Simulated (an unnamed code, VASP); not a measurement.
**Two plane-wave programs on B4AsN3**

```
CELL_PARAMETERS angstrom
-1.97479 1.97479 3.92156
1.97479 -1.97479 3.92156
1.97479 1.97479 -3.92156
ATOMIC_POSITIONS crystal
N 0.25000 0.75000 0.50000
N 0.50000 0.50000 0.00000
N 0.75000 0.25000 0.50000
B 0.85335 0.41889 0.00000
B 0.14665 0.14665 0.56554
B 0.41889 0.85335 0.00000
B 0.58111 0.58111 0.43446
As 0.00000 0.00000 0.00000
```

Alike in both runs: task single point; functional PBE; k mesh 10 × 10 × 10; occupations fermi-dirac, width 0.02 eV; no spin polarisation.

```csv
,VASP,unnamed code
version,VASP 6.6.1,unnamed code
potentials or method,"VASP PAW PBE potentials, release 64 (N, B, As)","plane waves, PAW"
plane-wave cutoff (eV),520,420
valence electrons in the cell,32,42
```

VASP gave:

```
gap on the k mesh at the Fermi level (eV) : 1.88
pressure (GPa)                            : 3.9
rms of the force components (eV/Å)        : 0.150
```

Q: Estimate the unnamed code's values.

A: gap on the k mesh at the Fermi level (eV): 1.89; pressure (GPa): 3.1; rms of the force components (eV/Å): 0.104.

VASP's potentials hold 32 valence electrons a cell and the unnamed code's 42, so a difference there can come from the potentials and not from the codes.

Time and hardware:

|  | VASP | unnamed code |
| --- | --- | --- |
| wall time | not given | 6.7 s |
| run on | 1 core | 4 threads |
| processor | Intel Xeon 8259CL | Arm Neoverse V2 |
| launch command | `mpirun -np 1 vasp_std > vasp.out` | `dft run input.yaml --threads 4 --pin off --max-ram 6451MiB --backend cpu --events-out ev --progress --plain --runs-dir out` |

Each run was timed once on a host shared with other jobs, which can slow it. A time includes anything else that the run computed. The unnamed code was a development build.
